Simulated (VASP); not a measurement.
# ZrFeSiSClO (an interface model) in VASP: single point with r2SCAN

Aim: the single point of ZrFeSiSClO (an interface model) with r2SCAN.

All numbers are computed with VASP 6.6.1; they aren't measurements. Logs are shortened: lines on timing, memory, paths and dates and some standing lists are left out, and cuts for length are marked.

## 1. The cell of the first run

The cell holds layers of an interface, 12 atoms: a = 3.758 Å, b = 3.527 Å, c = 16.777 Å, α = 89.86°, β = 89.92°, γ = 89.77°.

## 2. Single point, r2SCAN

Input file POSCAR:

```
ZrFeSiSClO
1.0
    3.7577430000      0.0075450000      0.0026330000
    0.0070790000      3.5267780000      0.0044280000
    0.0118090000      0.0211640000     16.7768410000
S Si Zr Fe O Cl
2 2 2 2 2 2
Direct
    0.4003500000      0.5809140000      0.0603500000
    0.9076510000      0.1016440000      0.4366740000
    0.4043500000      0.1046830000      0.2478280000
    0.9116940000      0.5951530000      0.2493740000
    0.3956150000      0.6042390000      0.3849480000
    0.8934200000      0.1042880000      0.1119000000
    0.2800910000      0.7977500000      0.8054480000
    0.7737170000      0.2972130000      0.7085020000
    0.2802330000      0.2868500000      0.7171930000
    0.7609250000      0.7994920000      0.7974950000
    0.2625720000      0.3044220000      0.9026190000
    0.7836560000      0.8040840000      0.6163140000
```

Input file INCAR.step1:

```
SYSTEM = ZrFeSiSClO
  ALGO = Normal
  EDIFF = 1E-5
  ENCUT = 580
  GGA = PE
  GGA_COMPAT = .FALSE.
  ISMEAR = -1
  LASPH = .TRUE.
  LCHARG = .FALSE.
  LREAL = .FALSE.
  LWAVE = .TRUE.
  NBANDS = 55
  NELM = 120
  PREC = Accurate
  SIGMA = 0.1
```

Input file INCAR.step2:

```
SYSTEM = ZrFeSiSClO
  ALGO = Normal
  EDIFF = 1E-6
  ENCUT = 580
  GGA_COMPAT = .FALSE.
  ISIF = 2
  ISMEAR = -1
  ISTART = 1
  LASPH = .TRUE.
  LCHARG = .FALSE.
  LMIXTAU = .TRUE.
  LREAL = .FALSE.
  LWAVE = .FALSE.
  METAGGA = R2SCAN
  NBANDS = 55
  NELM = 120
  PREC = Accurate
  SIGMA = 0.1
```

Input file KPOINTS:

```
Automatic mesh
0
Gamma
  5 5 1
  0.5 0 0.5
```

Potentials or basis: VASP PAW PBE potentials, release 64 (S, Si, Zr_sv, Fe, O, Cl).

Run with:

```console
cat potpaw_PBE.64/S/POTCAR potpaw_PBE.64/Si/POTCAR potpaw_PBE.64/Zr_sv/POTCAR potpaw_PBE.64/Fe/POTCAR potpaw_PBE.64/O/POTCAR potpaw_PBE.64/Cl/POTCAR > POTCAR
cp INCAR.step1 INCAR
mpirun -np 1 vasp_std > vasp.out
cp INCAR.step2 INCAR
mpirun -np 1 vasp_std > vasp.out
```

OUTCAR:

```text
SYSTEM = ZrFeSiSClO
   EDIFF = 1E-6
   ENCUT = 580
   ISIF = 2
   ISMEAR = -1
   ISTART = 1
   LASPH = .TRUE.
   LREAL = .FALSE.
   METAGGA = R2SCAN
   NELM = 120
   PREC = Accurate

 ion  position               nearest neighbor table
   1  0.400  0.581  0.060-   6 2.64   6 2.69   6 2.76   6 2.79
   2  0.908  0.102  0.437-   5 2.68   5 2.70   5 2.75   5 2.75
   3  0.404  0.105  0.248-   4 2.53   4 2.58   4 2.59   4 2.61   5 2.90   5 2.90   6 2.93   6 2.98

   4  0.912  0.595  0.249-   3 2.53   3 2.58   3 2.59   3 2.61   6 2.89   5 2.91   6 2.92   5 2.99

   5  0.396  0.604  0.385-   2 2.68   2 2.70   2 2.75   2 2.75   3 2.90   3 2.90   4 2.91   4 2.99

   6  0.893  0.104  0.112-   1 2.64   1 2.69   1 2.76   1 2.79   4 2.89   4 2.92   3 2.93   3 2.98

   7  0.280  0.798  0.805-  10 1.81  10 1.96   9 2.27   9 2.34  11 2.38  11 2.42   8 3.03   8 3.03
                             8 3.06   8 3.07
   8  0.774  0.297  0.709-   9 1.86   9 1.91  10 2.30  10 2.32  12 2.33  12 2.36   7 3.03   7 3.03
                             7 3.06   7 3.07
   9  0.280  0.287  0.717-   8 1.86   8 1.91   7 2.27   7 2.34
  10  0.761  0.799  0.797-   7 1.81   7 1.96   8 2.30   8 2.32
  11  0.263  0.304  0.903-   7 2.38   7 2.42
  12  0.784  0.804  0.616-   8 2.33   8 2.36

  LATTYP: Found a triclinic cell.
 ALAT       =     3.5267878843
 B/A-ratio  =     1.0654883765
 C/A-ratio  =     4.7569797379
 COS(alpha) =     0.0014071018
 COS(beta)  =     0.0025184410
 COS(gamma) =     0.0040159281

  Lattice vectors:

 A1 = (  -0.0070790000,  -3.5267780000,  -0.0044280000)
 A2 = (  -3.7577430000,  -0.0075450000,  -0.0026330000)
 A3 = (  -0.0118090000,  -0.0211640000, -16.7768410000)

Analysis of symmetry for initial positions (statically):
=====================================================================
 Subroutine PRICEL returns:
 Original cell was already a primitive cell.

 Routine SETGRP: Setting up the symmetry group for a
 triclinic supercell.

 Subroutine GETGRP returns: Found  1 space group operations
 (whereof  1 operations were pure point group operations)
 out of a pool of  2 trial point group operations.

The static configuration has the point symmetry C_1 .

Analysis of symmetry for dynamics (positions and initial velocities):
=====================================================================
 Subroutine PRICEL returns:
 Original cell was already a primitive cell.

 Routine SETGRP: Setting up the symmetry group for a
 triclinic supercell.

 Subroutine GETGRP returns: Found  1 space group operations
 (whereof  1 operations were pure point group operations)
 out of a pool of  2 trial point group operations.

The dynamic configuration has the point symmetry C_1 .

 Subroutine INISYM returns: Found  1 space group operations
 (whereof  1 operations are pure point group operations),
 and found     1 'primitive' translations

----------------------------------------------------------------------------------------

                                     Primitive cell

  volume of cell :     222.3375

  direct lattice vectors                    reciprocal lattice vectors
     3.757743000  0.007545000  0.002633000     0.266118391 -0.000533922 -0.000186644
     0.007079000  3.526778000  0.004428000    -0.000569070  0.283546515 -0.000357294
     0.011809000  0.021164000 16.776841000    -0.000041615 -0.000074754  0.059606101

  length of vectors
     3.757751497  3.526787884 16.776858505     0.266118992  0.283547311  0.059606162

  position of ions in fractional coordinates (direct lattice)
     0.400350000  0.580914000  0.060350000
     0.907651000  0.101644000  0.436674000
     0.404350000  0.104683000  0.247828000
     0.911694000  0.595153000  0.249374000
     0.395615000  0.604239000  0.384948000
     0.893420000  0.104288000  0.111900000
     0.280091000  0.797750000  0.805448000
     0.773717000  0.297213000  0.708502000
     0.280233000  0.286850000  0.717193000
     0.760925000  0.799492000  0.797495000
     0.262572000  0.304422000  0.902619000
     0.783656000  0.804084000  0.616314000

  ion indices of the primitive-cell ions
   primitive index   ion index
                 1           1
                 2           2
                 3           3
                 4           4
                 5           5
                 6           6
                 7           7
                 8           8
                 9           9
                10          10
                11          11
                12          12

----------------------------------------------------------------------------------------

 KPOINTS: Automatic mesh

Automatic generation of k-mesh.
 Grid dimensions read from file:
 generate k-points for:    5    5    1

 Generating k-lattice:

  Cartesian coordinates                     Fractional coordinates (reciprocal lattice)
     0.053223678 -0.000106784 -0.000037329     0.200000000  0.000000000 -0.000000000
    -0.000113814  0.056709303 -0.000071459     0.000000000  0.200000000  0.000000000
    -0.000041615 -0.000074754  0.059606101     0.000000000  0.000000000  1.000000000

  Length of vectors
     0.053223798  0.056709462  0.059606162

  Shift w.r.t. Gamma in fractional coordinates (k-lattice)
     0.500000000  0.000000000  0.500000000

 Subroutine IBZKPT returns following result:
 ===========================================

 Found     13 irreducible k-points:

 Following reciprocal coordinates:
            Coordinates               Weight
  0.100000 -0.000000  0.500000      2.000000
  0.300000 -0.000000  0.500000      2.000000
  0.500000 -0.000000  0.500000      1.000000
  0.100000  0.200000  0.500000      2.000000
  0.300000  0.200000  0.500000      2.000000
  0.500000  0.200000  0.500000      2.000000
 -0.300000  0.200000  0.500000      2.000000
 -0.100000  0.200000  0.500000      2.000000
  0.100000  0.400000  0.500000      2.000000
  0.300000  0.400000  0.500000      2.000000
  0.500000  0.400000  0.500000      2.000000
 -0.300000  0.400000  0.500000      2.000000
 -0.100000  0.400000  0.500000      2.000000
   k-points           NKPTS =     13   k-points in BZ     NKDIM =     13   number of bands    NBANDS=     55
   number of dos      NEDOS =    301   number of ions     NIONS =     12
   total plane-waves  NPLWV = 117600
   dimension x,y,z NGX =    30 NGY =   28 NGZ =  140
   dimension x,y,z NGXF=    60 NGYF=   56 NGZF=  280
   ions per type =               2   2   2   2   2   2
   NGX,Y,Z   is equivalent  to a cutoff of  13.27, 13.20, 13.87 a.u.
   NGXF,Y,Z  is equivalent  to a cutoff of  26.54, 26.40, 27.75 a.u.
 SYSTEM =  ZrFeSiSClO
   PREC   = accura    normal or accurate (medium, high low for compatibility)
   ISTART =      1    job   : 0-new  1-cont  2-samecut
   ICHARG =      0    charge: 1-file 2-atom 10-const
   ISPIN  =      1    spin polarized calculation?
   LNONCOLLINEAR =      F non collinear calculations
   LSORBIT =      F    spin-orbit coupling
   LASPH  =      T    aspherical Exc in radial PAW
   ENCUT  =  580.0 eV  42.63 Ry    6.53 a.u.   7.38  6.93 32.94*2*pi/ulx,y,z
   NELM   =    120;   NELMIN=  2; NELMDL=  0     # of ELM steps
   EDIFF  = 0.1E-05   stopping-criterion for ELM
   LREAL  =      F    real-space projection
   EDIFFG = 0.1E-04   stopping-criterion for IOM
   NSW    =      0    number of steps for IOM
   IBRION =     -1    ionic relax: 0-MD 1-quasi-New 2-CG
   NFREE  =      0    steps in history (QN), initial steepest desc. (CG)
   ISIF   =      2    stress and relaxation
   ISYM   =      2    0-nonsym 1-usesym 2-fastsym
   POTIM  = 0.5000    time-step for ionic-motion
   TEBEG  =    0.0;   TEEND  =   0.0 temperature during run
   PSTRESS=    0.0 pullay stress
   NELECT =      86.0000    total number of electrons
   NUPDOWN=      -1.0000    fix difference up-down
   EMIN   =  10.00;   EMAX   =-10.00  energy-range for DOS
   EFERMI =   0.00;   METHOD = LEGACY
   ISMEAR =    -1;   SIGMA  =   0.10  broadening in eV -4-tet -1-fermi 0-gaus
   EFERMI_NEDOS =   21; number of points for ismear=-14 and -15
   IALGO  =     38    algorithm
   IMIX   =      4    mixing-type and parameters
     AMIX     =   0.40;   BMIX     =  1.00
     AMIX_MAG =   1.60;   BMIX_MAG =  1.00
  volume/ion in A,a.u.               =      18.53       125.03
  Fermi-wavevector in a.u.,A,eV,Ry     =   1.192807  2.254078 19.358204  1.422788
  Thomas-Fermi vector in A             =   2.328836
   LORBIT       =      0    0 simple, 1 ext, 2 COOP (PROOUT), +10 PAW based schemes
   METAGGA = R2SCAN    functional components
   LHFCALC =     F    Hartree Fock is set to
   AEXX    =    0.0000 exact exchange contribution
   IVDW    =     0    specifies the selected vdW correction
   LEPSILON=     F    determine dielectric tensor
   LRPA    =     F    only Hartree local field effects (RPA)
 non-spin polarized calculation
  energy-cutoff  :      580.00
  volume of cell :      222.34
 maximum number of plane-waves:      7099
 NGX is ok and might be reduce to    30
   NGX = 15   NGY = 13   NGZ = 65

 number of electron      86.0000004 magnetization

 Free energy of the ion-electron system (eV)
  ---------------------------------------------------
  ext. energy  EPLUGINS =         0.00000000
  ---------------------------------------------------
  free energy    TOTEN  =      -142.79734060 eV

  energy without entropy =     -142.54419114  energy(sigma->0) =     -142.67076587

 E-fermi :   4.7930     XC(G=0): -10.4707

 val. band max:        4.7803281664   @ k =   0.3000   0.2000   0.5000
 cond. band min:       4.7956337127   @ k =  -0.3000   0.2000   0.5000
 fundamental gap:      0.0153055463
 Fermi energy:         4.7930094228

 k-point     1 :       0.1000   -0.0000    0.5000
  band No.  band energies     occupation
      1     -46.6877      2.00000
      2     -46.6817      2.00000
      3     -24.0541      2.00000
      4     -24.0433      2.00000
      5     -23.9360      2.00000
      6     -23.9315      2.00000
[... 47 lines left out ...]
     54       7.1029      0.00000
[... 695 lines left out ...]
     54       7.1640      0.00000
     55       7.4433      0.00000

------------------------ aborting loop because EDIFF is reached ----------------------------------------

  FORCE on cell =-STRESS in cart. coord.  units (eV):
  Direction    XX          YY          ZZ          XY          YZ          ZX
  --------------------------------------------------------------------------------------
  -------------------------------------------------------------------------------------
  Total      -21.3942334    -17.3921365     -9.8678634     -0.1765814      0.2081214      0.5582478
  in kB     -154.1681203   -125.3287712    -71.1084111     -1.2724563      1.4997355      4.0227672
  external PRESSURE =    -116.8684342 kB  Pullay stress =       0.0000000 kB

 VOLUME and BASIS-vectors are now :
 -----------------------------------------------------------------------------
  energy-cutoff  :      580.00
  volume of cell :      222.34
      direct lattice vectors                 reciprocal lattice vectors
     3.757743000  0.007545000  0.002633000     0.266118391 -0.000533922 -0.000186644
     0.007079000  3.526778000  0.004428000    -0.000569070  0.283546515 -0.000357294
     0.011809000  0.021164000 16.776841000    -0.000041615 -0.000074754  0.059606101

 POSITION                                       TOTAL-FORCE (eV/Angst)
 -----------------------------------------------------------------------------------
      1.50924      2.05305      1.01611         0.187702      0.751409      0.692321
      3.41660      0.37457      7.32885        -0.045236      0.179492     -0.186176
      1.52311      0.37749      4.15930         0.011932     -0.126821      0.113953
      3.43307      2.11113      4.18874        -0.187372      0.180699     -0.135443
      1.49544      2.14215      6.46193         0.173414     -0.095101     -1.170151
      3.35930      0.37691      1.88014         0.134582     -0.359507      1.202331
      1.06767      2.83265     13.51714        -1.045136      0.323733      0.229020
      2.91790      1.06904     11.88978         0.223987      0.006548     -0.032543
      1.06354      1.02895     12.03424        -0.373149      0.037887      1.884671
      2.87444      2.84225     13.38499         1.027138     -0.037316     -1.737250
      0.99949      1.09471     15.14513        -0.014692     -0.570176     -1.809438
      2.95775      2.85478     10.34543        -0.093169     -0.290847      0.948705
 -----------------------------------------------------------------------------------
    total drift:                               -0.000347     -0.000217     -0.000355

  FREE ENERGIE OF THE ION-ELECTRON SYSTEM (eV)
  ---------------------------------------------------
  free  energy   TOTEN  =      -142.7973406028 eV

  energy  without entropy=     -142.5441911376  energy(sigma->0) =     -142.67076587
```

Run time: 38 min. Hardware: 1 thread of AMD EPYC 7R13, shared host; peak memory 0.46 GiB.

What came out:

- Free energy: -142.7973 eV
- Pressure: -11.7 GPa
- Largest force: 2.019 eV/Å
- Band gap on the k mesh: zero (bands 43 and 44 overlap by 0.72 eV)

Forces on the atoms (eV/Å):
```
S    0.188  0.751  0.692
S   -0.045  0.179 -0.186
Si   0.012 -0.127  0.114
Si  -0.187  0.181 -0.135
Zr   0.173 -0.095 -1.170
Zr   0.135 -0.360  1.202
Fe  -1.045  0.324  0.229
Fe   0.224  0.007 -0.033
O   -0.373  0.038  1.885
O    1.027 -0.037 -1.737
Cl  -0.015 -0.570 -1.809
Cl  -0.093 -0.291  0.949
```

Levels at points of the mesh, in eV from the Fermi level:
| k point | band 42 | band 43 | band 44 | band 45 | band 46 | band 47 |
| --- | --- | --- | --- | --- | --- | --- |
| (0.50, 0.00, 0.50) | 0.19 | 0.20 | 0.22 | 0.33 | 0.36 | 1.37 |

Caveat: the k points lie up to 0.37 Å⁻¹ apart, too coarse for converged energies and pressures of a metal; the PAW data sets were made with another functional, which shifts forces and pressure a little; the run has no spin polarisation; semilocal functionals often make such compounds metallic where correlation or magnetic order opens a gap, which also shifts bond lengths. Spin polarisation is off, so any magnetic state and its effect on volume and gap are missing.
